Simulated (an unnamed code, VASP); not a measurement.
Li in VASP and in the unnamed code

```
CELL_PARAMETERS angstrom
1.51885 0.87691 7.43339
-1.51885 0.87691 7.43339
0.00000 -1.75381 7.43339
ATOMIC_POSITIONS crystal
Li 0.00000 0.00000 0.00000
Li 0.22200 0.22200 0.22200
Li 0.77800 0.77800 0.77800
```

Change from the starting cell: volume scaled by 0.94.

Alike in both runs: task single point; functional PBEsol; k mesh 12 × 12 × 12; occupations fermi-dirac, width 0.05 eV; no spin polarisation.

|  | VASP | unnamed code |
| --- | --- | --- |
| version | VASP 6.6.1 | unnamed code |
| potentials or method | VASP PAW PBE potentials, release 64 (Li_sv), cutoff 520 eV | all-electron LAPW, scalar-relativistic |

```tsv
	VASP	unnamed code	unnamed code less VASP
rms of the force components (eV/Å)	0.005	0.005	0.0000
```

VASP's potentials were made for PBE, not for PBEsol. Atom by atom the forces differ by 0.000 eV/Å (rms over components). The unnamed code ran all-electron here, and VASP with PAW potentials.

Noted on VASP's run: the cutoff is under 1.25 times that of the potentials, so the pressure is a little rough.

Cost of the runs:

|  | VASP | unnamed code |
| --- | --- | --- |
| wall time | not given | 6.4 s |
| run on | 1 core | 1 thread |
| processor | Intel Xeon 6975P-C (Granite Rapids) | Intel Xeon Platinum 8375C (Ice Lake) |
| launch command | `mpirun -np 1 vasp_std > vasp.out` | `dft run input.yaml --threads 1 --pin off --max-ram 6144MiB --backend cpu --events-out ev --progress --plain --runs-dir out` |

Each run was timed once on a shared host, so it is rough. A time includes anything else that the run computed. The unnamed code was a development build.
